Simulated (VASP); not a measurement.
# CaSe (Fm-3m) in VASP: G0W0 quasiparticle levels with r2SCAN

Aim: the G0W0 quasiparticle levels of CaSe with r2SCAN.

All numbers are computed with VASP 6.6.1; they aren't measurements. Logs are shortened: lines on timing, memory, paths and dates and some standing lists are left out, and cuts for length are marked.

## 1. The cell of the first run

It takes space group Fm-3m (No. 225, cubic). The conventional cell has a = 5.935 Å, b = 5.935 Å, c = 5.935 Å, α = 90.00°, β = 90.00°, γ = 90.00°. Ca (site symmetry m-3m) has 6 Se at 2.97 Å within 3.9 Å. Within 3.9 Å of Se (site symmetry m-3m) lie 6 Ca at 2.97 Å.

## 2. G0W0 quasiparticle levels, r2SCAN

Contents of POSCAR:

```
CaSe
1.0
    0.0000000000      2.9675351259      2.9675351259
    2.9675351259      0.0000000000      2.9675351259
    2.9675351259      2.9675351259      0.0000000000
Ca Se
1 1
Direct
    0.0000000000      0.0000000000      0.0000000000
    0.5000000000      0.5000000000      0.5000000000
```

Contents of INCAR.step1:

```
SYSTEM = CaSe
PREC = Accurate
ENCUT = 500
EDIFF = 1E-8
ISMEAR = 0
SIGMA = 0.01
LREAL = .False.
LASPH = .True.
NELM = 60
ALGO = Normal
LWAVE = .True.
LCHARG = .False.
METAGGA = R2SCAN
LMIXTAU = .True.
```

Contents of INCAR.step2:

```
SYSTEM = CaSe
PREC = Accurate
ENCUT = 500
EDIFF = 1E-8
ISMEAR = 0
SIGMA = 0.01
LREAL = .False.
LASPH = .True.
NELM = 1
ALGO = Exact
LWAVE = .True.
LCHARG = .False.
METAGGA = R2SCAN
LMIXTAU = .True.
NBANDS = 77
LOPTICS = .True.
ISTART = 1
```

Contents of INCAR.step3:

```
SYSTEM = CaSe
PREC = Accurate
ENCUT = 500
EDIFF = 1E-8
ISMEAR = 0
SIGMA = 0.01
LREAL = .False.
LASPH = .True.
ALGO = EVGW0
LWAVE = .False.
LCHARG = .False.
METAGGA = R2SCAN
LMIXTAU = .True.
NELMGW = 1
NBANDS = 77
ENCUTGW = 150.0
NOMEGA = 96
PRECFOCK = Fast
ISTART = 1
NBANDSGW = 16
OMEGAMAX = 20
```

Contents of KPOINTS:

```
regular mesh
0
Gamma
  4 4 4
  0 0 0
```

Potentials or basis: VASP PAW PBE potentials, release 64 (Ca_sv_GW, Se_GW).

The run is started by

```bash
$ cat potpaw_PBE.64/Ca_sv_GW/POTCAR potpaw_PBE.64/Se_GW/POTCAR > POTCAR
$ cp INCAR.step1 INCAR
$ mpirun -np 1 vasp_std > vasp.out
$ cp INCAR.step2 INCAR
$ mpirun -np 1 vasp_std > vasp.out
$ cp INCAR.step3 INCAR
$ mpirun -np 1 vasp_std > vasp.out
```

OUTCAR:

```text
SYSTEM = CaSe
   PREC = Accurate
   ENCUT = 500
   EDIFF = 1E-8
   ISMEAR = 0
   LREAL = .False.
   LASPH = .True.
   METAGGA = R2SCAN
   NELMGW = 1
   ENCUTGW = 150.0
   PRECFOCK = Fast
   ISTART = 1

 ion  position               nearest neighbor table
   1  0.000  0.000  0.000-   2 2.97   2 2.97   2 2.97   2 2.97   2 2.97   2 2.97
   2  0.500  0.500  0.500-   1 2.97   1 2.97   1 2.97   1 2.97   1 2.97   1 2.97

  LATTYP: Found a face centered cubic cell.
 ALAT       =     5.9350702518

  Lattice vectors:

 A1 = (   0.0000000000,   2.9675351259,   2.9675351259)
 A2 = (   2.9675351259,   0.0000000000,   2.9675351259)
 A3 = (   2.9675351259,   2.9675351259,   0.0000000000)

Analysis of symmetry for initial positions (statically):
=====================================================================
 Subroutine PRICEL returns:
 Original cell was already a primitive cell.

 Routine SETGRP: Setting up the symmetry group for a
 face centered cubic supercell.

 Subroutine GETGRP returns: Found 48 space group operations
 (whereof 48 operations were pure point group operations)
 out of a pool of 48 trial point group operations.

The static configuration has the point symmetry O_h .

Analysis of symmetry for dynamics (positions and initial velocities):
=====================================================================
 Subroutine PRICEL returns:
 Original cell was already a primitive cell.

 Routine SETGRP: Setting up the symmetry group for a
 face centered cubic supercell.

 Subroutine GETGRP returns: Found 48 space group operations
 (whereof 48 operations were pure point group operations)
 out of a pool of 48 trial point group operations.

The dynamic configuration has the point symmetry O_h .

 Subroutine INISYM returns: Found 48 space group operations
 (whereof 48 operations are pure point group operations),
 and found     1 'primitive' translations

----------------------------------------------------------------------------------------

                                     Primitive cell

  volume of cell :      52.2658

  direct lattice vectors                    reciprocal lattice vectors
     0.000000000  2.967535126  2.967535126    -0.168490002  0.168490002  0.168490002
     2.967535126  0.000000000  2.967535126     0.168490002 -0.168490002  0.168490002
     2.967535126  2.967535126  0.000000000     0.168490002  0.168490002 -0.168490002

  length of vectors
     4.196728422  4.196728422  4.196728422     0.291833244  0.291833244  0.291833244

  position of ions in fractional coordinates (direct lattice)
     0.000000000  0.000000000  0.000000000
     0.500000000  0.500000000  0.500000000

  ion indices of the primitive-cell ions
   primitive index   ion index
                 1           1
                 2           2

----------------------------------------------------------------------------------------

 KPOINTS: regular mesh

Automatic generation of k-mesh.
 Grid dimensions read from file:
 generate k-points for:    4    4    4

 Generating k-lattice:

  Cartesian coordinates                     Fractional coordinates (reciprocal lattice)
    -0.042122501  0.042122501  0.042122501     0.250000000  0.000000000  0.000000000
     0.042122501 -0.042122501  0.042122501     0.000000000  0.250000000  0.000000000
     0.042122501  0.042122501 -0.042122501     0.000000000  0.000000000  0.250000000

  Length of vectors
     0.072958311  0.072958311  0.072958311

  Shift w.r.t. Gamma in fractional coordinates (k-lattice)
     0.000000000  0.000000000  0.000000000

 Subroutine IBZKPT returns following result:
 ===========================================

 Found      8 irreducible k-points:

 Following reciprocal coordinates:
            Coordinates               Weight
  0.000000  0.000000  0.000000      1.000000
  0.250000  0.000000  0.000000      8.000000
  0.500000  0.000000  0.000000      4.000000
  0.250000  0.250000  0.000000      6.000000
  0.500000  0.250000  0.000000     24.000000
 -0.250000  0.250000  0.000000     12.000000
  0.500000  0.500000  0.000000      3.000000
 -0.250000  0.500000  0.250000      6.000000
   k-points           NKPTS =      8   k-points in BZ     NKDIM =     64   number of bands    NBANDS=     77
   number of dos      NEDOS =    301   number of ions     NIONS =      2
   total plane-waves  NPLWV =  32768
   dimension x,y,z NGX =    32 NGY =   32 NGZ =   32
   dimension x,y,z NGXF=    64 NGYF=   64 NGZF=   64
   ions per type =               1   1
   NGX,Y,Z   is equivalent  to a cutoff of  12.68, 12.68, 12.68 a.u.
   NGXF,Y,Z  is equivalent  to a cutoff of  25.35, 25.35, 25.35 a.u.
 SYSTEM =  CaSe
   PREC   = accura    normal or accurate (medium, high low for compatibility)
   ISTART =      1    job   : 0-new  1-cont  2-samecut
   ICHARG =      0    charge: 1-file 2-atom 10-const
   ISPIN  =      1    spin polarized calculation?
   LNONCOLLINEAR =      F non collinear calculations
   LSORBIT =      F    spin-orbit coupling
   LASPH  =      T    aspherical Exc in radial PAW
   ENCUT  =  500.0 eV  36.75 Ry    6.06 a.u.   7.65  7.65  7.65*2*pi/ulx,y,z
   NELM   =     60;   NELMIN=  2; NELMDL=  0     # of ELM steps
   EDIFF  = 0.1E-07   stopping-criterion for ELM
   LREAL  =      F    real-space projection
   EDIFFG = 0.1E-06   stopping-criterion for IOM
   NSW    =      0    number of steps for IOM
   IBRION =     -1    ionic relax: 0-MD 1-quasi-New 2-CG
   NFREE  =      0    steps in history (QN), initial steepest desc. (CG)
   ISIF   =      0    stress and relaxation
   ISYM   =      3    0-nonsym 1-usesym 2-fastsym
   POTIM  = 0.5000    time-step for ionic-motion
   TEBEG  =    0.0;   TEEND  =   0.0 temperature during run
   PSTRESS=    0.0 pullay stress
   NELECT =      16.0000    total number of electrons
   NUPDOWN=      -1.0000    fix difference up-down
   EMIN   =  10.00;   EMAX   =-10.00  energy-range for DOS
   EFERMI =   0.00;   METHOD = LEGACY
   ISMEAR =     0;   SIGMA  =   0.01  broadening in eV -4-tet -1-fermi 0-gaus
   EFERMI_NEDOS =   21; number of points for ismear=-14 and -15
   IALGO  =     38    algorithm
   IMIX   =      4    mixing-type and parameters
     AMIX     =   0.40;   BMIX     =  1.00
     AMIX_MAG =   1.60;   BMIX_MAG =  1.00
  volume/ion in A,a.u.               =      26.13       176.35
  Fermi-wavevector in a.u.,A,eV,Ry     =   1.103339  2.085008 16.563146  1.217357
  Thomas-Fermi vector in A             =   2.239796
   LORBIT       =      0    0 simple, 1 ext, 2 COOP (PROOUT), +10 PAW based schemes
   METAGGA = R2SCAN    functional components
   LHFCALC =     T    Hartree Fock is set to
   PRECFOCK=fast      Normal, Fast or Accurate (Low or Medium for compatibility)
   ENCUT4O =  -1.0   cutoff for four orbital integrals eV
   NKREDX  =     1    reduce k-point grid by
   NKREDY  =     1    reduce k-point grid by
   NKREDZ  =     1    reduce k-point grid by
   AEXX    =    1.0000 exact exchange contribution
   HFSCREEN=    0.0000 screening length (either q_TF or 0.3 A-1)
   HFSCREENC=   0.0000 screening length for correlation (either q_TF or 0.3 A-1)
   ENCUTFOCK=  -1.0 apply spherical cutoff to Coloumb kernel
   IVDW    =     0    specifies the selected vdW correction
   LEPSILON=     F    determine dielectric tensor
   LRPA    =     F    only Hartree local field effects (RPA)
   LRPAFORCE           =     F    calculate RPA forces
   ENCUTGW             = 150.0    cutoff for response function in eV
   ENCUTGWSOFT         = 120.0    soft cutoff for Coulomb kernel in GW response function in eV
   ENCUTLF             =  -1.0    cutoff for local field effects
   NELMGW              =     1    number of iterations in solving QP/BSE equation
   NELMHF              =     1    number of iterations in the inner HF iteration
   NKREDLFX            =     1    NKREDLFY  =   1   NKREDLFZ  =   1
 non-spin polarized calculation
 Gauss-broadening in eV      SIGMA  =   0.01
  energy-cutoff  :      500.00
  volume of cell :       52.27
 maximum number of plane-waves:      1363
 NGX is ok and might be reduce to    32
  NGX = 18; NGY = 18; NGZ = 18
   NGX = 15   NGY = 15   NGZ = 15
 maximum number of plane-waves:       229
 NGX is ok and might be reduce to    18

 QP shifts <psi_nk| G(iteration)W_0 |psi_nk>: iteration 1
 for sc-GW calculations column KS-energies equals QP-energies in previous step
 and V_xc(KS)=  KS-energies - (<T + V_ion + V_H > + <T+V_H+V_ion>^1  + <V_x>^1)

 k-point   1 :       0.0000    0.0000    0.0000
  band No.  KS-energies  QP-energies   sigma(KS)   V_xc(KS)     V^pw_x(r,r')   Z            occupation Imag(sigma)

      1     -38.0317     -38.2902     -22.7387     -22.3102     -34.4428       0.6032       2.0000       0.5500
      2     -18.1421     -19.5069     -22.5802     -20.6775     -27.8851       0.7173       2.0000       0.1647
      3     -18.1421     -19.5069     -22.5802     -20.6775     -27.8851       0.7173       2.0000       0.1647
      4     -18.1421     -19.5069     -22.5802     -20.6775     -27.8851       0.7173       2.0000       0.1647
      5      -8.8292      -9.0100     -13.5281     -13.2604     -19.8234       0.6754       2.0000       1.0909
      6       3.3242       2.8280     -13.1254     -12.4956     -14.8716       0.7879       2.0000       0.0431
[... 8 lines left out ...]
     15      13.7884      13.4831      -6.2123      -5.8290      -1.5402       0.7967       0.0000      -0.3400
     16      16.2008      17.5963     -11.4353     -13.4376      -5.9567       0.6970       0.0000      -0.5649

 k-point   2 :       0.2500    0.0000    0.0000
  band No.  KS-energies  QP-energies   sigma(KS)   V_xc(KS)     V^pw_x(r,r')   Z            occupation Imag(sigma)

      1     -38.0284     -38.2851     -22.7394     -22.3148     -34.4460       0.6045       2.0000       0.5530
      2     -18.1975     -19.5341     -22.4517     -20.5666     -27.8093       0.7090       2.0000       0.2059
      3     -18.1453     -19.5065     -22.5695     -20.6712     -27.8770       0.7170       2.0000       0.1628
      4     -18.1453     -19.5065     -22.5695     -20.6712     -27.8770       0.7170       2.0000       0.1628
      5      -8.4992      -8.6803     -13.8276     -13.5576     -19.9539       0.6708       2.0000       1.0046
      6       1.3806       0.6957     -12.0741     -11.1782     -14.1154       0.7645       2.0000       0.0559
[... 8 lines left out ...]
     15      13.3910      14.2337      -9.6834     -10.8315      -4.7818       0.7340       0.0000      -0.2169
     16      14.4496      15.2922     -10.0490     -11.1970      -5.0502       0.7340       0.0000      -0.2711

 k-point   3 :       0.5000    0.0000    0.0000
  band No.  KS-energies  QP-energies   sigma(KS)   V_xc(KS)     V^pw_x(r,r')   Z            occupation Imag(sigma)

      1     -38.0254     -38.2801     -22.7403     -22.3196     -34.4494       0.6056       2.0000       0.5560
      2     -18.2516     -19.5762     -22.3314     -20.4623     -27.7385       0.7087       2.0000       0.2464
      3     -18.1488     -19.5060     -22.5598     -20.6652     -27.8692       0.7163       2.0000       0.1615
      4     -18.1488     -19.5060     -22.5598     -20.6652     -27.8692       0.7163       2.0000       0.1615
      5      -8.1293      -8.3070     -14.1784     -13.9194     -20.1212       0.6862       2.0000       0.9382
      6       0.0846      -0.7022     -11.6636     -10.6069     -14.1704       0.7446       2.0000       0.0855
[... 74 lines left out ...]
      1     -38.0233     -38.2806     -22.7438     -22.3226     -34.4507       0.6109       2.0000       0.5620
      2     -18.2191     -19.5903     -22.4663     -20.5346     -27.7941       0.7098       2.0000       0.1871
      3     -18.1732     -19.5363     -22.5364     -20.6224     -27.8496       0.7121       2.0000       0.1710
      4     -18.1732     -19.5363     -22.5364     -20.6224     -27.8496       0.7121       2.0000       0.1710
      5      -8.2374      -8.3712     -13.8955     -13.6958     -19.9565       0.6703       2.0000       0.9607
      6       0.7939       0.0132     -12.1865     -11.1475     -14.5829       0.7513       2.0000       0.0660
[... 8 lines left out ...]
     15      14.2725      14.3962      -8.6943      -8.8550      -3.8738       0.7706       0.0000      -0.3433
     16      14.6798      16.3289     -12.0939     -14.4882      -6.5129       0.6887       0.0000      -0.3655

 k-point   8 :      -0.2500    0.5000    0.2500
  band No.  KS-energies  QP-energies   sigma(KS)   V_xc(KS)     V^pw_x(r,r')   Z            occupation Imag(sigma)

      1     -38.0231     -38.2802     -22.7428     -22.3224     -34.4509       0.6116       2.0000       0.5609
      2     -18.1959     -19.5616     -22.5011     -20.5784     -27.8212       0.7103       2.0000       0.1801
      3     -18.1959     -19.5616     -22.5011     -20.5784     -27.8212       0.7103       2.0000       0.1801
      4     -18.1795     -19.5139     -22.4906     -20.6043     -27.8314       0.7074       2.0000       0.1866
      5      -8.1496      -8.2920     -14.0180     -13.8097     -20.0253       0.6841       2.0000       0.9474
      6       1.3513       0.6343     -12.2390     -11.2995     -14.3996       0.7631       2.0000       0.0555
[... 8 lines left out ...]
     15      13.0455      13.2672      -8.5594      -8.8489      -4.0944       0.7658       0.0000      -0.1573
     16      13.4922      14.5348     -10.2629     -11.6897      -5.3404       0.7308       0.0000      -0.2208
```

Run time: 4.1 min. Hardware: 1 thread of Intel Xeon Platinum 8259CL at 2.50GHz (Skylake/Cascade Lake), shared host; peak memory 0.58 GiB.

What came out:

* Quasiparticle gap: 3.82 eV
* Least direct quasiparticle gap: 4.81 eV
* Band gap of the starting levels on the mesh: 2.51 eV
* Least direct gap of the starting levels on the mesh: 3.46 eV

Caveat: the k points lie up to 0.46 Å⁻¹ apart; bands, screening cutoff and mesh are small and nothing is extrapolated, so the quasiparticle values aren't converged.
